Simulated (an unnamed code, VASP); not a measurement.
## Bi in VASP and in the unnamed code

INCAR

```
PREC = Accurate ; ENCUT = 520
EDIFF = 1E-7 ; ISMEAR = -1
SIGMA = 0.05 ; LREAL = False
LASPH = True ; NELM = 100
ALGO = Normal ; ISIF = 2
LWAVE = False ; LCHARG = False
GGA = PE ; NBANDS = 22
```

The input KPOINTS:

```
regular mesh
0
Gamma
  11 11 11
```

Contents of POSCAR:

```
Bi
1.0
    1.7155620744     -0.9904802255      5.4974226196
    0.0000000000      1.9809604510      5.4974226196
   -1.7155620744     -0.9904802255      5.4974226196
Bi
2
Direct
    0.2499996151      0.2499996151      0.2499996151
   -0.2499996151     -0.2499996151     -0.2499996151
```

Input for the unnamed code:

```yaml
crystal:
  lattice:
    - [1.7155620744, -0.9904802255, 5.4974226196]
    - [0.0, 1.980960451, 5.4974226196]
    - [-1.7155620744, -0.9904802255, 5.4974226196]
  atoms:
    - { symbol: Bi, position: [0.2499996151, 0.2499996151, 0.2499996151] }
    - { symbol: Bi, position: [-0.2499996151, -0.2499996151, -0.2499996151] }
kpoints:
  mp_grid: { grid: [11, 11, 11] }
scf:
  occupations: { method: fermi_dirac, width: 0.05 }
hamiltonian:
  xc: pbe
  pseudopotentials: { kind: paw }
output:
  forces: true
  stress: true
  eigenvalues: true
  populations: true
```

Change from the starting cell: volume scaled by 0.76, PAW files.

Alike in both runs: task single point; functional PBE; k mesh 11 × 11 × 11; occupations fermi-dirac, width 0.05 eV; no spin polarisation.

|  | VASP | unnamed code |
| --- | --- | --- |
| version | VASP 6.6.1 | unnamed code |
| potentials or method | VASP PAW PBE potentials, release 64 (Bi_d) | PAW with the unnamed code's default frozen-core files, scalar-relativistic |
| plane-wave cutoff (eV) | 520 | 420 |
| valence electrons in the cell | 30 | 30 |

VASP gave:

* pressure (GPa): 8.5
* traceless stress, the component that is largest in VASP (GPa): -0.07

Question: Which values does the unnamed code return?

Answer: Pressure (GPa): 8.6; traceless stress, the component that is largest in VASP (GPa): -0.07.

With one functional, cell and mesh, what is left measures potentials, basis and numerics. The unnamed code's warnings: structure snapped to symmetry.

Neither program's run includes spin-orbit coupling.

Time and hardware:

- unnamed code: 8.4 s of wall time on 1 thread of an Arm Neoverse V2, started by `dft run input.yaml --threads 1 --pin off --max-ram 2048MiB --backend cpu --events-out ev --progress --plain --runs-dir out`.

Each run was timed once on a shared host, so it is rough. A run may also have computed things that aren't shown. The unnamed code was a development build.
